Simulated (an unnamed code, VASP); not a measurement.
## One calculation of W, two programs

File INCAR:

```
PREC     = Accurate       # precision mode
ENCUT    = 520            # plane-wave cutoff, eV
EDIFF    = 1E-6           # SCF threshold, eV
ISMEAR   = -1             # smearing method
SIGMA    = 0.05           # smearing width, eV
LREAL    = F              # projectors in reciprocal space
LASPH    = T              # aspherical terms in the spheres
NELM     = 60             # most SCF steps
ALGO     = Normal         # electronic algorithm
ISIF     = 2              # what is computed and relaxed
LWAVE    = F              # write WAVECAR
LCHARG   = F              # write CHGCAR
GGA      = PE             # functional
NBANDS   = 36             # bands
```

The input KPOINTS:

```
regular mesh
0
Gamma
  7 5 5
```

Contents of POSCAR:

```
W
1.0
    2.8096620000      0.0000000000      0.0000000000
    0.0000000000      4.8638700000      0.0000000000
    0.0000000000      0.0000000000      4.9236950000
W
4
Direct
    0.7931720000      0.9368430000      0.7500000000
    0.2068280000      0.4368430000      0.7500000000
    0.2068280000      0.0631570000      0.2500000000
    0.7931720000      0.5631570000      0.2500000000
```

File input.yaml:

```yaml
crystal:
  lattice:
    - [2.809662, 0.0, 0.0]
    - [0.0, 4.86387, 0.0]
    - [0.0, 0.0, 4.923695]
  atoms:
    - { symbol: W, position: [0.793172, 0.936843, 0.75] }
    - { symbol: W, position: [0.206828, 0.436843, 0.75] }
    - { symbol: W, position: [0.206828, 0.063157, 0.25] }
    - { symbol: W, position: [0.793172, 0.563157, 0.25] }
hamiltonian:
  xc: pbe
  pseudopotentials: { kind: paw }
kpoints:
  mp_grid: { grid: [7, 5, 5] }
  band_path:
    path:
      - [[0.0, 0.0, 0.0], [0.5, 0.0, 0.0], [0.5, 0.5, 0.0], [0.0, 0.5, 0.0], [0.0, 0.0, 0.0], [0.0, 0.0, 0.5], [0.5, 0.0, 0.5], [0.5, 0.5, 0.5], [0.0, 0.5, 0.5], [0.0, 0.0, 0.5]]
      - [[0.0, 0.5, 0.0], [0.0, 0.5, 0.5]]
      - [[0.5, 0.0, 0.5], [0.5, 0.0, 0.0]]
      - [[0.5, 0.5, 0.0], [0.5, 0.5, 0.5]]
    npoints: 14
scf:
  occupations: { method: fermi_dirac, width: 0.05 }
  n_extra_bands: 10
output:
  forces: true
  stress: true
  eigenvalues: true
  fatbands: false
```

Alike in both runs: functional PBE; k mesh 7 × 5 × 5; occupations fermi-dirac, width 0.05 eV; no spin polarisation.

|  | VASP | unnamed code |
| --- | --- | --- |
| version | VASP 6.6.1 | unnamed code |
| potentials or method | VASP PAW PBE potentials, release 64 (W_sv) | unnamed-code PAW |
| plane-wave cutoff (eV) | 520 | 420 |
| valence electrons in the cell | 56 | 56 |
| task | single point | band structure |

The unnamed code gave:

```
gap on the k mesh at the Fermi level (eV)                     : none
pressure (GPa)                                                : -2.9
traceless stress, the component that is largest in VASP (GPa) : -1.64
rms of the force components (eV/Å)                            : 0.013
```

Problem. Estimate VASP's values.

Solution. gap on the k mesh at the Fermi level (eV): none; pressure (GPa): -2.4; traceless stress, the component that is largest in VASP (GPa): -1.66; rms of the force components (eV/Å): 0.015.

Atom by atom the forces differ by 0.002 eV/Å (rms over components). A gap of «none» marks a metal or a gap that the smearing closes.

Neither program's run includes spin-orbit coupling.

Cost of the runs:

|  | VASP | unnamed code |
| --- | --- | --- |
| wall time | not given | 6.6 s |
| run on | 1 core | 2 threads |
| processor | Intel Xeon Platinum 8488C (Sapphire Rapids) | Arm Neoverse V1 |
| launch command | `mpirun -np 1 vasp_std > vasp.out` | `dft run input.yaml --threads 2 --pin off --max-ram 5632MiB --backend cpu --events-out ev --progress --plain --runs-dir out` |

Each time is that of a single run on a host shared with other jobs, which can slow it. A time includes anything else that the run computed. The unnamed code was a development build.
